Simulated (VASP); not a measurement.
Here is a VASP 6.6.1 calculation.

Contents of INCAR:

```
SYSTEM = Co
PREC = Accurate
ENCUT = 510
EDIFF = 1E-6
ISMEAR = -1
SIGMA = 0.05
LREAL = .FALSE.
LASPH = .TRUE.
NELM = 120
ALGO = Normal
ISIF = 2
LWAVE = .FALSE.
LCHARG = .FALSE.
LDIPOL = .TRUE.
IDIPOL = 3
DIPOL = 0.5 0.5 0.500
GGA = PE
NBANDS = 60
GGA_COMPAT = .FALSE.
NELMDL = -8
```

File KPOINTS:

```
regular mesh
0
G
  12 12 1
  0 0 0
```

POSCAR

```
Co
1.0
    2.5395032940      0.0000000000      0.0000000000
   -1.2697516470      2.1992743656      0.0000000000
    0.0000000000      0.0000000000     25.3674787838
Co
6
Direct
    0.6666666667      0.3333333333      0.2956541351
    0.3333333333      0.6666666667      0.3773924811
    0.0000000000      0.0000000000      0.4591308270
    0.6666666667      0.3333333333      0.5408691730
    0.3333333333      0.6666666667      0.6226075189
    0.0000000000      0.0000000000      0.7043458649
```

Potentials or basis: VASP PAW PBE potentials, release 64 (Co_sv).

Run with:

```console
$ cat potpaw_PBE.64/Co_sv/POTCAR > POTCAR
$ mpirun -np 1 vasp_std > vasp.out
```

Estimate the band gap on the k mesh.

zero (bands 51 and 52 overlap by 0.83 eV).

Predict the largest force.

1.041 eV/Å.

Forces in eV/Å, atoms in the order of the input:
```
Co   0.000  0.000  1.041
Co   0.000  0.000 -0.204
Co   0.000  0.000 -0.077
Co   0.000  0.000  0.077
Co   0.000  0.000  0.204
Co   0.000  0.000 -1.041
```

Caveat: the run has no spin polarisation. Spin polarisation is off, so any magnetic state and its effect on volume and gap are missing.

The PBE single point behind this (6 atoms in its input) took 7.5 min of wall time on one MPI rank of AMD EPYC 7R13 (Zen 3). The host was shared with other jobs.
